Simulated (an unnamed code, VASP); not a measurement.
# Two plane-wave programs on WS2

POSCAR

```
WS2
1.0
    3.1537892814      0.0000000000      0.0000000000
   -1.5768946407      2.7312616359      0.0000000000
    0.0000000000      0.0000000000     12.1432905072
W S
2 4
Direct
    0.3333333333      0.6666666667      0.2500000000
    0.6666666667      0.3333333333      0.7500000000
    0.3333333333      0.6666666667      0.6203061715
    0.6666666667      0.3333333333      0.1203061715
    0.3333333333      0.6666666667      0.8796938285
    0.6666666667      0.3333333333      0.3796938285
```

Contents of INCAR.step1:

```
ALGO = Normal ; EDIFF = 1E-5
ENCUT = 520 ; GGA = PE
ISIF = 2 ; ISMEAR = 0
KPAR = 4 ; LASPH = T
LREAL = F ; LWAVE = T
NBANDS = 35 ; NELM = 60
PREC = Accurate ; SIGMA = 0.02
```

File INCAR.step2:

```
ALGO = Normal ; EDIFF = 1E-7
ENCUT = 520 ; GGA = PE
HFSCREEN = 0.2079 ; ISIF = 2
ISMEAR = 0 ; ISTART = 1
KPAR = 4 ; LASPH = T
LCHARG = T ; LHFCALC = T
LREAL = F ; LVHAR = T
LWAVE = F ; NBANDS = 35
NELM = 60 ; PREC = Accurate
PRECFOCK = Fast ; SIGMA = 0.02
```

KPOINTS

```
k-points
0
Gamma
  6 6 2
```

Input for the unnamed code:

```yaml
crystal:
  lattice:
    - [3.1537892814, 0.0, 0.0]
    - [-1.5768946407, 2.7312616359, 0.0]
    - [0.0, 0.0, 12.1432905072]
  atoms:
    - { symbol: W, position: [0.3333333333, 0.6666666667, 0.25] }
    - { symbol: W, position: [0.6666666667, 0.3333333333, 0.75] }
    - { symbol: S, position: [0.3333333333, 0.6666666667, 0.6203061715] }
    - { symbol: S, position: [0.6666666667, 0.3333333333, 0.1203061715] }
    - { symbol: S, position: [0.3333333333, 0.6666666667, 0.8796938285] }
    - { symbol: S, position: [0.6666666667, 0.3333333333, 0.3796938285] }
basis:
  ecutwfc: 420
kpoints:
  mp_grid: { grid: [6, 6, 2] }
  band_path:
    path:
      - [[0.0, 0.0, 0.0], [0.5, 0.0, 0.0], [0.33333333, 0.33333333, 0.0], [0.0, 0.0, 0.0], [0.0, 0.0, 0.5], [0.5, 0.0, 0.5], [0.33333333, 0.33333333, 0.5], [0.0, 0.0, 0.5]]
      - [[0.5, 0.0, 0.5], [0.5, 0.0, 0.0]]
      - [[0.33333333, 0.33333333, 0.5], [0.33333333, 0.33333333, 0.0]]
    npoints: 4
hamiltonian:
  xc: hse06
scf:
  occupations: { method: gaussian, width: 0.02 }
output:
  forces: true
  stress: true
  eigenvalues: true
  populations: true
  dos: { projected: true, de: 0.02 }
  bader: false
  write_density: true
  write_potential: true
  elf: true
  volumetric_format: npy
```

Alike in both runs: task single point; functional HSE06; k mesh 6 × 6 × 2; occupations gaussian, width 0.02 eV; no spin polarisation.

|  | VASP | unnamed code |
| --- | --- | --- |
| version | VASP 6.6.1 | unnamed code |
| potentials or method | VASP PAW PBE potentials, release 64 (W_sv, S) | scalar-relativistic, plane waves, PAW |
| plane-wave cutoff (eV) | 520 | 420 |
| valence electrons in the cell | 52 | 52 |

```tsv
	VASP	unnamed code	unnamed code less VASP
gap on the k mesh at the Fermi level (eV)	1.42	1.40	-0.018
least direct gap on the mesh (eV)	2.32	2.33	+0.003
pressure (GPa)	-1.0	-0.4	+0.53
traceless stress, the component that is largest in VASP (GPa)	-0.30	-0.19	+0.111
rms of the force components (eV/Å)	0.268	0.242	-0.0257
```

Atom by atom the forces differ by 0.026 eV/Å (rms over components). With one functional, cell and mesh, what is left measures potentials, basis and numerics. The unnamed code's warnings: stress exchange threshold loose, stress scf threshold loose.

Spin-orbit coupling is off throughout.

Run times:

|  | unnamed code | VASP |
| --- | --- | --- |
| wall time | 9.0 min | not given |
| run on | 2 threads | 4 cores (one MPI rank each) |
| processor | Intel Xeon Platinum 8375C (Ice Lake) | Intel Xeon Platinum 8175M (Skylake/Cascade Lake) |
| launch command | `dft run input.yaml --threads 2 --pin off --max-ram 5120MiB --backend cpu --events-out ev --progress --plain --runs-dir out` | `mpirun -np 4 vasp_std > vasp.out` |

Each time is that of a single run on a host shared with other jobs, which can slow it. A time includes anything else that the run computed. The unnamed code was a development build. These times show the scale of the cost.
